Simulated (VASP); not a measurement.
Input of a VASP 6.6.1 run:

File INCAR:

```
ALGO = Normal
EDIFF = 1E-6
ENCUT = 500
GGA = PS
GGA_COMPAT = False
ISIF = 2
ISMEAR = -1
LASPH = True
LCHARG = True
LELF = True
LREAL = False
LVHAR = True
LWAVE = False
NBANDS = 14
NELM = 120
PREC = Accurate
SIGMA = 0.1
```

KPOINTS

```
k-points
0
Gamma
  9 9 3
```

The input POSCAR:

```
Al
1.0
    2.7793816257      0.0000002838      0.0000000000
   -1.3896910586      2.4070149528      0.0000000000
    0.0000000000      0.0000000000      9.1851863072
Al
4
Direct
    0.0000000000      0.0000000000      0.0000000000
    0.3333333333      0.6666666667      0.2500000000
    0.0000000000      0.0000000000      0.5000000000
    0.6666666667      0.3333333333      0.7500000000
```

Potentials or basis: VASP PAW PBE potentials, release 64 (Al).

Run with:

```bash
$ cat potpaw_PBE.64/Al/POTCAR > POTCAR
$ mpirun -np 1 vasp_std > vasp.out
```

(1) Estimate the band gap on the k mesh.

(2) Estimate the pressure.

Answers

(1) zero (bands 6 and 7 overlap by 5.25 eV).

(2) 5.1 GPa.

Caveat: the cell stands under pressure; the PAW data sets were made with another functional, which shifts forces and pressure a little.

Timing: the PBEsol single point behind this (4 atoms in its input) needed 23 s (wall time) on one MPI rank of Intel Xeon 8481C. The host was shared with other jobs, which can slow a run.
